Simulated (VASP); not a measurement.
A run of VASP 6.6.1 is set up as follows.

Contents of INCAR:

```
  PREC = Accurate
  ENCUT = 520
  EDIFF = 1E-6
  ISMEAR = 0
  SIGMA = 0.01
  LREAL = F
  LASPH = T
  NELM = 100
  ALGO = Normal
  ISIF = 2
  LWAVE = F
  LCHARG = F
  GGA = PE
  NBANDS = 16
```

File KPOINTS:

```
regular mesh
0
Gamma
  12 12 12
```

Contents of POSCAR:

```
BP
1.0
   -1.6018598483      2.7867355196      2.7819142287
    1.6018598483     -2.7867355196      2.7819142287
    1.6018598483      2.7867355196     -2.7819142287
B P
2 2
Direct
    0.4142736619      0.7523295423      0.6619441196
    0.0903854226      0.7523295423      0.3380558804
    0.4098574159      0.1094925640      0.3003648519
    0.8091277121      0.1094925640      0.6996351481
```

Potentials or basis: VASP PAW PBE potentials, release 64 (B, P).

The run is started by

```sh
$ cat potpaw_PBE.64/B/POTCAR potpaw_PBE.64/P/POTCAR > POTCAR
$ mpirun -np 1 vasp_std > vasp.out
```

Task: Estimate the largest force.

Result: 0.027 eV/Å.

Task: What does it give for the pressure?

Result: -0.2 GPa.

Task: Predict the band gap on the k mesh.

Result: 0.23 eV, indirect (least direct gap 1.13 eV).

Stress tensor (GPa, compression positive):
```
-0.18  0.00  0.00
 0.00 -0.27  0.00
 0.00  0.00 -0.15
```

A k mesh can miss the band edges.

Timing: the PBE single point behind this (4 atoms in its input) took 2.4 min (wall time) on one MPI rank of Intel Xeon Platinum 8259CL (Skylake/Cascade Lake). The host was shared with other jobs, which can slow a run.
